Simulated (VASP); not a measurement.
Wanted: the native input for a VASP 6.6.1 run.

| Quantity | Value |
| --- | --- |
| Task | single point |
| Functional | PBE |
| Potentials or basis | VASP PAW PBE potentials, release 64 (N, Sc_sv, P) |
| Cutoff | 600 eV |
| k mesh | 8 × 8 × 6 |
| Occupations | fermi-dirac, width 0.02 eV |
| Spin | no spin polarisation |
| Dipole correction | no |
| Further INCAR settings | ALGO = Normal; EDIFF = 1e-06; NBANDS = 24 |

The structure of Sc2PN lies in POSCAR:

```
Sc2PN
1.0
    3.4951560809      0.0000000000      0.0000000000
    0.0000000000      3.4951560809      0.0000000000
    0.0000000000      0.0000000000      4.9884601671
N Sc P
1 2 1
Direct
    0.0000000000      0.0000000000      0.0000000000
    0.0000000000      0.0000000000      0.5000000000
    0.5000000000      0.5000000000      0.0000000000
    0.5000000000      0.5000000000      0.5000000000
```

One way to write it, as run:

INCAR

```
SYSTEM = Sc2PN
ALGO = Normal
EDIFF = 1E-6
ENCUT = 600
GGA = PE
GGA_COMPAT = .FALSE.
ISIF = 2
ISMEAR = -1
LASPH = .TRUE.
LCHARG = .TRUE.
LELF = .TRUE.
LREAL = .FALSE.
LVHAR = .TRUE.
LWAVE = .FALSE.
NBANDS = 24
NELM = 120
PREC = Accurate
SIGMA = 0.02
```

KPOINTS

```
k-points
0
G
  8 8 6
  0 0 0
```

Potentials or basis: VASP PAW PBE potentials, release 64 (N, Sc_sv, P).

Command:

```bash
$ cat potpaw_PBE.64/N/POTCAR potpaw_PBE.64/Sc_sv/POTCAR potpaw_PBE.64/P/POTCAR > POTCAR
$ mpirun -np 1 vasp_std > vasp.out
```

Results of the run:

```yaml
Pressure: 0.8 GPa
Band_gap_on_the_k_mesh: zero (bands 16 and 17 overlap by 1.13 eV)
```

It took 100 s on 1 thread of Intel(R) Xeon(R) Processor (Emerald Rapids), on a shared host, peak memory 0.25 GiB.
